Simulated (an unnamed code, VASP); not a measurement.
# One calculation of GaN, two programs

Contents of POSCAR:

```
GaN
1.0
    0.0000000000      2.0077418716      2.8389470065
    2.0077418716      0.0000000000      2.8389470065
    2.0077418716      2.0077418716      0.0000000000
Ga N
1 1
Direct
    0.0000000000      0.0000000000      0.0000000000
    0.7500000000      0.7500000000      0.7500000000
```

INCAR.step1

```
PREC = Accurate ; ENCUT = 520
ISMEAR = 0 ; SIGMA = 0.05
LREAL = False ; LASPH = True
NELM = 80 ; NBANDS = 16
GGA = PE ; ALGO = Normal
EDIFF = 1E-4 ; LWAVE = True
LCHARG = False
```

INCAR.step2

```
PREC = Accurate ; ENCUT = 520
EDIFF = 1E-7 ; ISMEAR = 0
SIGMA = 0.05 ; LREAL = False
LASPH = True ; NELM = 80
ALGO = Normal ; ISIF = 2
LWAVE = False ; LCHARG = False
METAGGA = R2SCAN ; LMIXTAU = True
NBANDS = 16 ; ISTART = 1
```

KPOINTS

```
regular mesh
0
Gamma
  12 12 12
```

Input for the unnamed code:

```yaml
crystal:
  lattice:
    - [0.0, 2.0077418716, 2.8389470065]
    - [2.0077418716, 0.0, 2.8389470065]
    - [2.0077418716, 2.0077418716, 0.0]
  atoms:
    - { symbol: Ga, position: [0.0, 0.0, 0.0] }
    - { symbol: "N", position: [0.75, 0.75, 0.75] }
basis:
  ecutwfc: 500
kpoints:
  mp_grid: { grid: [12, 12, 12] }
hamiltonian:
  xc: r2scan
scf:
  occupations: { method: gaussian, width: 0.05 }
output:
  forces: true
  stress: true
  eigenvalues: true
```

Alike in both runs: task single point; functional r2SCAN; k mesh 12 × 12 × 12; occupations gaussian, width 0.05 eV; no spin polarisation.

|  | VASP | unnamed code |
| --- | --- | --- |
| version | VASP 6.6.1 | unnamed code |
| potentials or method | VASP PAW PBE potentials, release 64 (Ga_d, N) | scalar-relativistic, plane waves, PAW |
| plane-wave cutoff (eV) | 520 | 500 |
| valence electrons in the cell | 18 | 18 |

The unnamed code gave:

* gap on the k mesh at the Fermi level (eV): none
* pressure (GPa): -5.5
* traceless stress, the component that is largest in VASP (GPa): -58.75

Task: Estimate VASP's values.

Result: gap on the k mesh at the Fermi level (eV): none; pressure (GPa): -4.7; traceless stress, the component that is largest in VASP (GPa): -58.25.

VASP's potentials were made for PBE, not for r2SCAN. A gap of «none» marks a metal or a gap that the smearing closes.

Cost of the runs:

- unnamed code: 7.4 s of wall time on 1 thread of an Intel Xeon Platinum 8488C (Sapphire Rapids), started by `dft run input.yaml --threads 1 --pin off --max-ram 2560MiB --backend cpu --events-out ev --progress --plain --runs-dir out`.

Each time is that of a single run on a shared host, so it is rough. A time includes anything else that the run computed. The unnamed code was a development build. These times show the scale of the cost.
